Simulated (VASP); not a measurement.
# Ba (P6_3/mmc) in VASP: single point with PBE

Aim: the single point of Ba with PBE.

Program: VASP 6.6.1. These are calculated values, not measurements. Logs are shortened: lines on timing, memory, paths and dates and some standing lists are left out, and cuts for length are marked.

### Step 1. The cell of the first run

The structure is hexagonal, space group P6_3/mmc (No. 194). The conventional cell has a = 3.610 Å, b = 3.610 Å, c = 11.725 Å, α = 90.00°, β = 90.00°, γ = 120.00°. Ba (site symmetry -3m) has 12 Ba at 3.60 to 3.61 Å within 4.7 Å. Ba (site symmetry -6m2) has 12 Ba at 3.60 to 3.61 Å within 4.7 Å.

This isn't the form of Ba at room conditions, which is bcc.

### Step 2. Single point, PBE

INCAR

```
  ALGO = Normal
  EDIFF = 1E-7
  ENCUT = 520
  GGA = PE
  ISIF = 2
  ISMEAR = 0
  LASPH = True
  LCHARG = False
  LREAL = False
  LWAVE = False
  NBANDS = 28
  NELM = 60
  PREC = Accurate
  SIGMA = 0.1
```

KPOINTS

```
k-points
0
Gamma
  6 6 2
```

POSCAR

```
Ba
1.0
    3.6096482978      0.0000000000      0.0000000000
   -1.8048241490      3.1260471246      0.0000000000
    0.0000000000      0.0000000000     11.7250313173
Ba
4
Direct
    0.0000000000      0.0000000000      0.0000000000
    0.3333333333      0.6666666667      0.2500000000
    0.0000000000      0.0000000000      0.5000000000
    0.6666666667      0.3333333333      0.7500000000
```

Potentials or basis: VASP PAW PBE potentials, release 64 (Ba_sv).

Launch:

```
$ cat potpaw_PBE.64/Ba_sv/POTCAR > POTCAR
$ mpirun -np 1 vasp_std > vasp.out
```

OUTCAR:

```text
EDIFF = 1E-7
   ENCUT = 520
   GGA = PE
   ISIF = 2
   ISMEAR = 0
   LASPH = True
   LREAL = False
   NELM = 60
   PREC = Accurate

 ion  position               nearest neighbor table
   1  0.000  0.000  0.000-   2 3.60   4 3.60   4 3.60   2 3.60   4 3.60   2 3.60
   2  0.333  0.667  0.250-   1 3.60   3 3.60   1 3.60   3 3.60   1 3.60   3 3.60
   3  0.000  0.000  0.500-   2 3.60   4 3.60   4 3.60   2 3.60   4 3.60   2 3.60
   4  0.667  0.333  0.750-   1 3.60   3 3.60   1 3.60   3 3.60   1 3.60   3 3.60

  LATTYP: Found a hexagonal cell.
 ALAT       =     3.6096482978
 C/A-ratio  =     3.2482475715

  Lattice vectors:

 A1 = (   3.6096482978,   0.0000000000,   0.0000000000)
 A2 = (  -1.8048241490,   3.1260471246,   0.0000000000)
 A3 = (   0.0000000000,   0.0000000000,  11.7250313173)

Analysis of symmetry for initial positions (statically):
=====================================================================
 Subroutine PRICEL returns:
 Original cell was already a primitive cell.

 Routine SETGRP: Setting up the symmetry group for a
 hexagonal supercell.

 Subroutine GETGRP returns: Found 24 space group operations
 (whereof 12 operations were pure point group operations)
 out of a pool of 24 trial point group operations.

The static configuration has the point symmetry D_3d.
 The point group associated with its full space group is D_6h.

Analysis of symmetry for dynamics (positions and initial velocities):
=====================================================================
 Subroutine PRICEL returns:
 Original cell was already a primitive cell.

 Routine SETGRP: Setting up the symmetry group for a
 hexagonal supercell.

 Subroutine GETGRP returns: Found 24 space group operations
 (whereof 12 operations were pure point group operations)
 out of a pool of 24 trial point group operations.

The dynamic configuration has the point symmetry D_3d.
 The point group associated with its full space group is D_6h.

 Subroutine INISYM returns: Found 24 space group operations
 (whereof 12 operations are pure point group operations),
 and found     1 'primitive' translations

----------------------------------------------------------------------------------------
[... 81 lines left out ...]
   LNONCOLLINEAR =      F non collinear calculations
   LSORBIT =      F    spin-orbit coupling
   LASPH  =      T    aspherical Exc in radial PAW
   ENCUT  =  520.0 eV  38.22 Ry    6.18 a.u.   6.71  6.71 21.80*2*pi/ulx,y,z
   NELM   =     60;   NELMIN=  2; NELMDL= -5     # of ELM steps
   EDIFF  = 0.1E-06   stopping-criterion for ELM
   LREAL  =      F    real-space projection
   EDIFFG = 0.1E-05   stopping-criterion for IOM
   NSW    =      0    number of steps for IOM
   IBRION =     -1    ionic relax: 0-MD 1-quasi-New 2-CG
   NFREE  =      0    steps in history (QN), initial steepest desc. (CG)
   ISIF   =      2    stress and relaxation
   ISYM   =      2    0-nonsym 1-usesym 2-fastsym
   POTIM  = 0.5000    time-step for ionic-motion
   TEBEG  =    0.0;   TEEND  =   0.0 temperature during run
   PSTRESS=    0.0 pullay stress
   NELECT =      40.0000    total number of electrons
   NUPDOWN=      -1.0000    fix difference up-down
   EMIN   =  10.00;   EMAX   =-10.00  energy-range for DOS
   EFERMI =   0.00;   METHOD = LEGACY
   ISMEAR =     0;   SIGMA  =   0.10  broadening in eV -4-tet -1-fermi 0-gaus
   EFERMI_NEDOS =   21; number of points for ismear=-14 and -15
   IALGO  =     38    algorithm
   IMIX   =      4    mixing-type and parameters
     AMIX     =   0.40;   BMIX     =  1.00
     AMIX_MAG =   1.60;   BMIX_MAG =  1.00
  volume/ion in A,a.u.               =      33.08       223.21
  Fermi-wavevector in a.u.,A,eV,Ry     =   1.098761  2.076358 16.425993  1.207276
  Thomas-Fermi vector in A             =   2.235144
   LORBIT       =      0    0 simple, 1 ext, 2 COOP (PROOUT), +10 PAW based schemes
   GGA     = PE    functional components
   LHFCALC =     F    Hartree Fock is set to
   AEXX    =    0.0000 exact exchange contribution
   IVDW    =     0    specifies the selected vdW correction
   LEPSILON=     F    determine dielectric tensor
   LRPA    =     F    only Hartree local field effects (RPA)
 non-spin polarized calculation
 Gauss-broadening in eV      SIGMA  =   0.10
  energy-cutoff  :      520.00
  volume of cell :      132.30
 maximum number of plane-waves:      3607
 NGX is ok and might be reduce to    28
   NGX = 13   NGY = 13   NGZ = 43

 number of electron      40.0000003 magnetization

 Free energy of the ion-electron system (eV)
  ---------------------------------------------------
  ext. energy  EPLUGINS =         0.00000000
  ---------------------------------------------------
  free energy    TOTEN  =        -4.14716511 eV

  energy without entropy =       -4.08086243  energy(sigma->0) =       -4.11401377

 E-fermi :   4.4988     XC(G=0):  -9.8077

 val. band max:        4.4957301018   @ k =   0.1667   0.1667   0.5000
 cond. band min:       4.5069467759   @ k =   0.3333   0.0000   0.5000
 fundamental gap:      0.0112166741
 Fermi energy:         4.4987764047

 k-point     1 :       0.0000    0.0000    0.0000
  band No.  band energies     occupation
      1     -23.9827      2.00000
      2     -23.7688      2.00000
      3     -23.6971      2.00000
      4     -23.4614      2.00000
      5     -10.4758      2.00000
      6      -9.2565      2.00000
[... 423 lines left out ...]
     27       7.0179      0.00000
     28       7.0179      0.00000

------------------------ aborting loop because EDIFF is reached ----------------------------------------

  FORCE on cell =-STRESS in cart. coord.  units (eV):
  Direction    XX          YY          ZZ          XY          YZ          ZX
  --------------------------------------------------------------------------------------
  -------------------------------------------------------------------------------------
  Total       11.4889852     11.4889852     10.6401329     -0.0000000      0.0000000      0.0000000
  in kB      139.1290542    139.1290542    128.8496409     -0.0000000      0.0000000      0.0000000
  external PRESSURE =     135.7025831 kB  Pullay stress =       0.0000000 kB

 VOLUME and BASIS-vectors are now :
 -----------------------------------------------------------------------------
  energy-cutoff  :      520.00
  volume of cell :      132.30
      direct lattice vectors                 reciprocal lattice vectors
     3.609648298  0.000000000  0.000000000     0.277035300  0.159946405  0.000000000
    -1.804824149  3.126047125  0.000000000     0.000000000  0.319892810  0.000000000
     0.000000000  0.000000000 11.725031317     0.000000000  0.000000000  0.085287619

 POSITION                                       TOTAL-FORCE (eV/Angst)
 -----------------------------------------------------------------------------------
      0.00000      0.00000      0.00000        -0.000000     -0.000000     -0.000000
     -0.00000      2.08403      2.93126        -0.000000      0.000000     -0.000000
      0.00000      0.00000      5.86252        -0.000000     -0.000000     -0.000000
      1.80482      1.04202      8.79377         0.000000     -0.000000      0.000000
 -----------------------------------------------------------------------------------
    total drift:                                0.000000     -0.000000      0.000000

  FREE ENERGIE OF THE ION-ELECTRON SYSTEM (eV)
  ---------------------------------------------------
  free  energy   TOTEN  =        -4.1471651069 eV

  energy  without entropy=       -4.0808624340  energy(sigma->0) =       -4.11401377
```

stdout:

```text
POSCAR found type information on POSCAR Ba
 POSCAR found :  1 types and       4 ions
 scaLAPACK will be used
 LDA part: xc-table for (Slater+PW92), standard interpolation
 POSCAR, INCAR and KPOINTS ok, starting setup
 FFT: planning ... GRIDC
 FFT: planning ... GRID_SOFT
 FFT: planning ... GRID
 WAVECAR not read
 entering main loop
```

Wall time 83 s (1 thread of AMD EPYC 7R13 (Zen 3), shared host); peak memory 0.21 GiB.

Results:

```yaml
Free_energy: -4.1472 eV
Pressure: 13.6 GPa
Band_gap_on_the_k_mesh: zero (bands 20 and 21 overlap by 1.17 eV)
```

Stress tensor (GPa, compression positive):
```
13.91  0.00  0.00
 0.00 13.91  0.00
 0.00  0.00 12.88
```

Caveat: the cell stands under pressure; spin-orbit coupling is left out, which moves the levels of the heavy elements.
